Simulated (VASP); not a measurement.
# Al4O in VASP: relaxation of the atoms with PBE

Aim: the relaxation of the atoms of Al4O with PBE.

Everything below comes from runs of VASP 6.6.1. Logs are shortened: lines on timing, memory, paths and dates and some standing lists are left out, and cuts for length are marked.

**1. The cell of the first run**

The cell holds a slab with vacuum, 5 atoms: a = 2.857 Å, b = 4.040 Å, c = 19.743 Å, α = 90.00°, β = 90.00°, γ = 90.00°.

**2. Relaxation of the atoms, PBE**

INCAR reads:

```
PREC = Accurate ; ENCUT = 520
EDIFF = 1E-7 ; ISMEAR = 0
SIGMA = 0.1 ; LREAL = F
LASPH = T ; NELM = 120
ALGO = Normal ; ISIF = 2
LWAVE = F ; LCHARG = F
LDIPOL = T ; IDIPOL = 3
DIPOL = 0.5 0.5 0.347 ; GGA = PE
IBRION = 2 ; NSW = 36
EDIFFG = -0.025 ; GGA_COMPAT = F
NELMIN = 4 ; NELMDL = -8
```

KPOINTS reads:

```
Automatic mesh
0
Gamma
  9 7 1
```

POSCAR reads:

```
Al4O
1.0
    2.8567582919      0.0000000000      0.0000000000
    0.0000000000      4.0400663209      0.0000000000
    0.0000000000      0.0000000000     19.7432786760
Al O
4 1
Selective dynamics
Direct
    0.5000000000      0.5000000000      0.2026005946  F F F
    0.0000000000      0.0000000000      0.2749482108  F F F
    0.5000000000      0.5000000000      0.3495466420  F F F
    0.0000000000      0.0000000000      0.4175232904  F F F
    0.0000000000      0.2000000000      0.4927406271  F F T
```

Potentials or basis: VASP PAW PBE potentials, release 64 (Al, O).

Started as:

```bash
$ cat potpaw_PBE.64/Al/POTCAR potpaw_PBE.64/O/POTCAR > POTCAR
$ mpirun -np 1 vasp_std > vasp.out
```

OUTCAR:

```text
PREC = Accurate
   ENCUT = 520
   EDIFF = 1E-7
   ISMEAR = 0
   LREAL = F
   LASPH = T
   NELM = 120
   ISIF = 2
   GGA = PE
   IBRION = 2
   NSW = 36
   EDIFFG = -0.025
   NELMIN = 4
   NELMDL = -8

 ion  position               nearest neighbor table
   1  0.500  0.500  0.203-   2 2.86   2 2.86   2 2.86   2 2.86   3 2.90
   2  0.000  0.000  0.275-   4 2.81   1 2.86   1 2.86   1 2.86   1 2.86   3 2.88   3 2.88   3 2.88
                             3 2.88
   3  0.500  0.500  0.350-   4 2.81   4 2.81   4 2.81   4 2.81   2 2.88   2 2.88   2 2.88   2 2.88
                             1 2.90
   4  0.000  0.000  0.418-   5 1.69   3 2.81   3 2.81   3 2.81   3 2.81   2 2.81
   5  0.000  0.200  0.493-   4 1.69

  LATTYP: Found a simple orthorhombic cell.
 ALAT       =     2.8567582919
 B/A-ratio  =     1.4142135624
 C/A-ratio  =     6.9110777527

  Lattice vectors:

 A1 = (   2.8567582919,   0.0000000000,   0.0000000000)
 A2 = (   0.0000000000,   4.0400663209,   0.0000000000)
 A3 = (   0.0000000000,   0.0000000000,  19.7432786760)

Analysis of symmetry for initial positions (statically):
=====================================================================
 Subroutine PRICEL returns:
 Original cell was already a primitive cell.

 Routine SETGRP: Setting up the symmetry group for a
 simple orthorhombic supercell.

 Subroutine GETGRP returns: Found  2 space group operations
 (whereof  2 operations were pure point group operations)
 out of a pool of  8 trial point group operations.

The static configuration has the point symmetry C_1h.

Analysis of symmetry for dynamics (positions and initial velocities):
=====================================================================
 Subroutine PRICEL returns:
 Original cell was already a primitive cell.

 Routine SETGRP: Setting up the symmetry group for a
 simple orthorhombic supercell.

 Subroutine GETGRP returns: Found  2 space group operations
 (whereof  2 operations were pure point group operations)
 out of a pool of  8 trial point group operations.

The dynamic configuration has the point symmetry C_1h.

Analysis of constrained symmetry for selective dynamics:
=====================================================================
 Subroutine PRICEL returns:
 Original cell was already a primitive cell.

 Routine SETGRP: Setting up the symmetry group for a
 simple orthorhombic supercell.

 Subroutine GETGRP returns: Found  2 space group operations
 (whereof  2 operations were pure point group operations)
 out of a pool of  8 trial point group operations.

The constrained configuration has the point symmetry C_1h.

 Subroutine INISYM returns: Found  2 space group operations
 (whereof  2 operations are pure point group operations),
 and found     1 'primitive' translations

----------------------------------------------------------------------------------------

                                     Primitive cell

  volume of cell :     227.8669

  direct lattice vectors                    reciprocal lattice vectors
     2.856758292  0.000000000  0.000000000     0.350047116  0.000000000  0.000000000
     0.000000000  4.040066321  0.000000000     0.000000000  0.247520689  0.000000000
     0.000000000  0.000000000 19.743278676     0.000000000  0.000000000  0.050650149

  length of vectors
     2.856758292  4.040066321 19.743278676     0.350047116  0.247520689  0.050650149

  position of ions in fractional coordinates (direct lattice)
     0.500000000  0.500000000  0.202600595
     0.000000000  0.000000000  0.274948211
     0.500000000  0.500000000  0.349546642
     0.000000000  0.000000000  0.417523290
     0.000000000  0.200000000  0.492740627

  ion indices of the primitive-cell ions
   primitive index   ion index
                 1           1
                 2           2
                 3           3
                 4           4
                 5           5

----------------------------------------------------------------------------------------

 KPOINTS: Automatic mesh

Automatic generation of k-mesh.
 Grid dimensions read from file:
 generate k-points for:    9    7    1

 Generating k-lattice:

  Cartesian coordinates                     Fractional coordinates (reciprocal lattice)
     0.038894124  0.000000000  0.000000000     0.111111111  0.000000000  0.000000000
[... 51 lines left out ...]
   LASPH  =      T    aspherical Exc in radial PAW
   ENCUT  =  520.0 eV  38.22 Ry    6.18 a.u.   5.31  7.51 36.71*2*pi/ulx,y,z
   NELM   =    120;   NELMIN=  4; NELMDL= -8     # of ELM steps
   EDIFF  = 0.1E-06   stopping-criterion for ELM
   LREAL  =      F    real-space projection
   EDIFFG = -.3E-01   stopping-criterion for IOM
   NSW    =     36    number of steps for IOM
   IBRION =      2    ionic relax: 0-MD 1-quasi-New 2-CG
   NFREE  =      1    steps in history (QN), initial steepest desc. (CG)
   ISIF   =      2    stress and relaxation
   ISYM   =      2    0-nonsym 1-usesym 2-fastsym
   POTIM  = 0.5000    time-step for ionic-motion
   TEBEG  =    0.0;   TEEND  =   0.0 temperature during run
   PSTRESS=    0.0 pullay stress
   NELECT =      18.0000    total number of electrons
   NUPDOWN=      -1.0000    fix difference up-down
   EMIN   =  10.00;   EMAX   =-10.00  energy-range for DOS
   EFERMI =   0.00;   METHOD = LEGACY
   ISMEAR =     0;   SIGMA  =   0.10  broadening in eV -4-tet -1-fermi 0-gaus
   EFERMI_NEDOS =   21; number of points for ismear=-14 and -15
   IALGO  =     38    algorithm
   IMIX   =      4    mixing-type and parameters
     AMIX     =   0.40;   BMIX     =  1.00
     AMIX_MAG =   1.60;   BMIX_MAG =  1.00
  volume/ion in A,a.u.               =      45.57       307.54
  Fermi-wavevector in a.u.,A,eV,Ry     =   0.702434  1.327407  6.713290  0.493413
  Thomas-Fermi vector in A             =   1.787132
   LORBIT       =      0    0 simple, 1 ext, 2 COOP (PROOUT), +10 PAW based schemes
   GGA     = PE    functional components
   LHFCALC =     F    Hartree Fock is set to
   AEXX    =    0.0000 exact exchange contribution
   IVDW    =     0    specifies the selected vdW correction
   LEPSILON=     F    determine dielectric tensor
   LRPA    =     F    only Hartree local field effects (RPA)
 conjugate gradient relaxation of ions
 non-spin polarized calculation
 Gauss-broadening in eV      SIGMA  =   0.10
  energy-cutoff  :      520.00
  volume of cell :      227.87
 maximum number of plane-waves:      6163
 NGX is ok and might be reduce to    24
   NGX = 11   NGY = 15   NGZ = 73

--------------------------------------- Ionic step        1  -------------------------------------------

 number of electron      17.9999998 magnetization

 Free energy of the ion-electron system (eV)
  ---------------------------------------------------
  ext. energy  EPLUGINS =         0.00000000
  ---------------------------------------------------
  free energy    TOTEN  =       -19.37672880 eV

  energy without entropy =      -19.36460101  energy(sigma->0) =      -19.37066490

------------------------ aborting loop because EDIFF is reached ----------------------------------------

  FORCE on cell =-STRESS in cart. coord.  units (eV):
  Direction    XX          YY          ZZ          XY          YZ          ZX
  --------------------------------------------------------------------------------------
  -------------------------------------------------------------------------------------
  Total       -1.7039834      0.4095364     -2.0394412      0.0000000     -0.6379930      0.0000000
  in kB      -11.9810441      2.8795312    -14.3397144      0.0000000     -4.4858550      0.0000000
  external PRESSURE =      -7.8137424 kB  Pullay stress =       0.0000000 kB

 VOLUME and BASIS-vectors are now :
 -----------------------------------------------------------------------------
  energy-cutoff  :      520.00
  volume of cell :      227.87
      direct lattice vectors                 reciprocal lattice vectors
     2.856758292  0.000000000  0.000000000     0.350047116  0.000000000  0.000000000
     0.000000000  4.040066321  0.000000000     0.000000000  0.247520689  0.000000000
     0.000000000  0.000000000 19.743278676     0.000000000  0.000000000  0.050650149

 POSITION                                       TOTAL-FORCE (eV/Angst)
 -----------------------------------------------------------------------------------
      1.42838      2.02003      4.00000         0.000000      0.125162      0.394180
      0.00000      0.00000      5.42838         0.000000      0.078308     -0.243343
      1.42838      2.02003      6.90120         0.000000      0.078395     -0.072777
      0.00000      0.00000      8.24328         0.000000     -0.429549      0.706402
      0.00000      0.80801      9.72832         0.000000      0.147685     -0.784462
 -----------------------------------------------------------------------------------
    total drift:                               -0.000000     -0.000001      0.000126

  FREE ENERGIE OF THE ION-ELECTRON SYSTEM (eV)
  ---------------------------------------------------
  free  energy   TOTEN  =       -19.3767287972 eV

  energy  without entropy=      -19.3646010076  energy(sigma->0) =      -19.37066490

--------------------------------------- Ionic step        2  -------------------------------------------

 number of electron      17.9999998 magnetization

 dipolmoment           0.000000      0.000000      0.318111 electrons x Angstroem

 Free energy of the ion-electron system (eV)
  ---------------------------------------------------
  ext. energy  EPLUGINS =         0.00000000
  ---------------------------------------------------
  free energy    TOTEN  =       -19.39165588 eV

  energy without entropy =      -19.37828651  energy(sigma->0) =      -19.38497119

 E-fermi :  -1.9993     XC(G=0):  -4.3012

 val. band max:       -2.0284906393   @ k =   0.3333   0.0000   0.0000
 cond. band min:      -1.9756834682   @ k =   0.0000   0.4286   0.0000
 fundamental gap:      0.0528071711
 Fermi energy:        -1.9992527263

 k-point     1 :       0.0000    0.0000    0.0000
  band No.  band energies     occupation
      1     -18.5212      2.00000
      2     -12.1313      2.00000
      3      -9.4960      2.00000
      4      -5.9971      2.00000
      5      -4.1646      2.00000
      6      -3.9769      2.00000
      7      -3.1862      2.00000
      8      -2.4416      2.00000
      9      -1.9727      0.70746
     10      -1.9141      0.22828
     11      -1.0351      0.00000
     12       0.3852      0.00000
     13       1.3032      0.00000
[... 290 lines left out ...]
  band No.  band energies     occupation
      1     -18.0900      2.00000
      2      -7.0746      2.00000
      3      -5.9270      2.00000
      4      -5.2392      2.00000
      5      -4.8745      2.00000
      6      -4.2597      2.00000
      7      -4.1790      2.00000
      8      -3.6406      2.00000
      9      -3.0881      2.00000
     10      -2.6663      2.00000
     11      -2.1466      1.96288
     12      -1.1330      0.00000
     13      -0.6369      0.00000

------------------------ aborting loop because EDIFF is reached ----------------------------------------

 vacuum level on the upper side and lower side of the slab       (xc-potential included)         2.332        -2.545

  FORCE on cell =-STRESS in cart. coord.  units (eV):
  Direction    XX          YY          ZZ          XY          YZ          ZX
  --------------------------------------------------------------------------------------
  -------------------------------------------------------------------------------------
  Total       -1.5123207      0.7972553     -0.8730563      0.0000000     -0.0087394      0.0000000
  in kB      -10.6334257      5.6056597     -6.1386312      0.0000000     -0.0614485      0.0000000
  external PRESSURE =      -3.7221324 kB  Pullay stress =       0.0000000 kB

 VOLUME and BASIS-vectors are now :
 -----------------------------------------------------------------------------
  energy-cutoff  :      520.00
  volume of cell :      227.87
      direct lattice vectors                 reciprocal lattice vectors
     2.856758292  0.000000000  0.000000000     0.350047116  0.000000000  0.000000000
     0.000000000  4.040066321  0.000000000     0.000000000  0.247520689  0.000000000
     0.000000000  0.000000000 19.743278676     0.000000000  0.000000000  0.050650149

 POSITION                                       TOTAL-FORCE (eV/Angst)
 -----------------------------------------------------------------------------------
      1.42838      2.02003      4.00000         0.000000      0.131495      0.395906
      0.00000      0.00000      5.42838         0.000000      0.080853     -0.237212
      1.42838      2.02003      6.90120         0.000000      0.079646     -0.076186
      0.00000      0.00000      8.24328         0.000000     -0.902963     -0.097312
      0.00000      0.80801      9.69047         0.000000      0.610970      0.014803
 -----------------------------------------------------------------------------------
    total drift:                               -0.000000     -0.000042     -0.000025

  FREE ENERGIE OF THE ION-ELECTRON SYSTEM (eV)
  ---------------------------------------------------
  free  energy   TOTEN  =       -19.3916558842 eV

  energy  without entropy=      -19.3782865058  energy(sigma->0) =      -19.38497119

 reached required accuracy - stopping structural energy minimisation

 vacuum level on the upper side and lower side of the slab         6.795         1.778
```

Wall time 3.5 min (1 thread of Intel Xeon 8259CL, shared host); peak memory 0.35 GiB.

Results:

```
Free energy               : -19.3917 eV
Energy gained by relaxing : 3.0 meV/atom
Ionic steps               : 2
Band gap on the k mesh    : zero (bands 9 and 10 overlap by 0.80 eV)
```

Step by step:
| step | energy change (eV) | largest force on free atoms (eV/Å) | pressure (GPa) |
| --- | --- | --- | --- |
| 1 | 0.0000 | 0.7845 | -0.78 |
| 2 | -0.0149 | 0.0148 | -0.37 |

Final structure:
```
Al O
1.0
     2.85676    0.00000    0.00000
     0.00000    4.04007    0.00000
     0.00000    0.00000   19.74328
Al O
4 1
Direct
  0.50000 0.50000 0.20260
  0.00000 0.00000 0.27495
  0.50000 0.50000 0.34955
  0.00000 0.00000 0.41752
  0.00000 0.20000 0.49082
```
